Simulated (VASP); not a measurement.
A run of VASP 6.6.1:

The input INCAR:

```
SYSTEM = AlN
PREC     = Accurate       ! precision mode
ENCUT    = 600            ! plane-wave cutoff, eV
EDIFF    = 1E-6           ! SCF threshold, eV
ISMEAR   = 0              ! smearing method
SIGMA    = 0.05           ! smearing width, eV
LREAL    = .FALSE.        ! projectors in reciprocal space
LASPH    = .TRUE.         ! aspherical terms in the spheres
NELM     = 120            ! most SCF steps
ALGO     = Normal         ! electronic algorithm
ISIF     = 2              ! what is computed and relaxed
LWAVE    = .FALSE.        ! write WAVECAR
LCHARG   = .TRUE.         ! write CHGCAR
GGA      = PS             ! functional
LELF     = .TRUE.         ! ELF
LVHAR    = .TRUE.       
NBANDS   = 26             ! bands
GGA_COMPAT= .FALSE.
```

KPOINTS

```
Automatic mesh
0
G
  8 8 3
  0 0 0
```

File POSCAR:

```
AlN
1.0
   -3.1137929129      0.0000000000      0.0000000000
   -1.5568964565     -2.6966237647      0.0000000000
   -0.2594827427     -0.4494372941     11.1671109118
Al N
4 4
Direct
    0.3333333333      0.1987824752      0.8073051491
    0.3333333333      0.2731609409      0.3610343548
    0.6666666667      0.6436835070      0.1378989577
    0.6666666667      0.5693050413      0.5841697520
    0.3333333333      0.3191272601      0.0852364394
    0.3333333333      0.2447487944      0.5315072336
    0.6666666667      0.6152713606      0.3083718365
    0.6666666667      0.5408928949      0.7546426307
```

Potentials or basis: VASP PAW PBE potentials, release 64 (Al, N).

Run with:

```bash
$ cat potpaw_PBE.64/Al/POTCAR potpaw_PBE.64/N/POTCAR > POTCAR
$ mpirun -np 1 vasp_std > vasp.out
```

Hardware: 1 thread of Oxide Virtual Turin-like Processor, with other jobs on the host.

Question: Estimate the wall time of this run.

Answer: Run time: 11 min on 1 thread of Oxide Virtual Turin-like Processor, with other jobs on the host, peak memory 0.35 GiB. Counts: scf iterations 16, k points 98.
